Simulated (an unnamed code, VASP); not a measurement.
## Two plane-wave programs on MnO2

File INCAR:

```
SYSTEM = MnO2
PREC = Accurate
ENCUT = 700
EDIFF = 1E-6
ISMEAR = -1
SIGMA = 0.05
LREAL = .False.
LASPH = .True.
NELM = 200
ALGO = Normal
ISIF = 2
LWAVE = .False.
LCHARG = .True.
ISPIN = 2
MAGMOM = -2.09 0 0
LORBIT = 11
LMAXMIX = 4
GGA = PE
LELF = .True.
LVHAR = .True.
NBANDS = 24
GGA_COMPAT = .False.
```

KPOINTS

```
Automatic mesh
0
Gamma
  11 11 6
  0 0 0
```

The input POSCAR:

```
MnO2
1.0
    2.8565781804      0.0000000000      0.0000000000
   -1.4282890902      2.4738692722      0.0000000000
    0.0000000000      0.0000000000      4.6013740589
Mn O
1 2
Direct
    0.0000000000      0.0000000000      0.5000000000
    0.3333333333      0.6666666667      0.7062925700
    0.6666666667      0.3333333333      0.2937074300
```

Contents of input.yaml:

```yaml
crystal:
  lattice:
    - [2.8565781804, 0.0, 0.0]
    - [-1.4282890902, 2.4738692722, 0.0]
    - [0.0, 0.0, 4.6013740589]
  atoms:
    - { symbol: Mn, position: [0.0, 0.0, 0.5], spin: -2.09 }
    - { symbol: O, position: [0.3333333333, 0.6666666667, 0.70629257] }
    - { symbol: O, position: [0.6666666667, 0.3333333333, 0.29370743] }
hamiltonian:
  xc: pbe
  pseudopotentials: { kind: paw }
magnetization:
  spin_polarized: true
kpoints:
  mp_grid: { grid: [11, 11, 6] }
scf:
  occupations: { method: fermi_dirac, width: 0.05 }
output:
  forces: true
  stress: true
  eigenvalues: true
```

Alike in both runs: task single point; functional PBE; k mesh 11 × 11 × 6; occupations fermi-dirac, width 0.05 eV; collinear spin.

```csv
,VASP,unnamed code
version,VASP 6.6.1,unnamed code
potentials or method,"VASP PAW PBE potentials, release 64 (Mn_sv, O)",unnamed-code PAW
plane-wave cutoff (eV),700,420
valence electrons in the cell,27,27
```

VASP gave:

```
gap on the k mesh at the Fermi level (eV)                     : 0.83
least direct gap on the mesh (eV)                             : 0.89
pressure (GPa)                                                : 4.3
traceless stress, the component that is largest in VASP (GPa) : -0.53
rms of the force components (eV/Å)                            : 0.093
net moment per atom (μB)                                      : 1.00
size of the moment on the site where the two differ most (μB) : 2.72
```

Task: What did the unnamed code give for the same quantities?

Result: gap on the k mesh at the Fermi level (eV): 0.85; least direct gap on the mesh (eV): 0.90; pressure (GPa): 4.8; traceless stress, the component that is largest in VASP (GPa): -0.41; rms of the force components (eV/Å): 0.103; net moment per atom (μB): 1.00; size of the moment on the site where the two differ most (μB): 2.49.

Site moments also hang on the region over which each program counts them. Atom by atom the forces differ by 0.010 eV/Å (rms over components). The functional is the same, so the differences come from potentials, cutoffs and numerics.

Noted on the unnamed code's run: odd divisions of the mesh miss points on the zone boundary, where band edges often lie, so the gap on the mesh can be too wide.

Run times:

|  | VASP | unnamed code |
| --- | --- | --- |
| wall time | not given | 3.4 s |
| run on | 1 core | 2 threads |
| processor | Intel Xeon Platinum 8259CL (Skylake/Cascade Lake) | Arm Neoverse V2 |
| launch command | `mpirun -np 1 vasp_std > vasp.out` | `dft run input.yaml --threads 2 --pin off --max-ram 5632MiB --backend cpu --events-out ev --progress --plain --runs-dir out` |

Each run was timed once on a host shared with other jobs, which can slow it. A time includes anything else that the run computed. The unnamed code was a development build. These times show the scale of the cost.
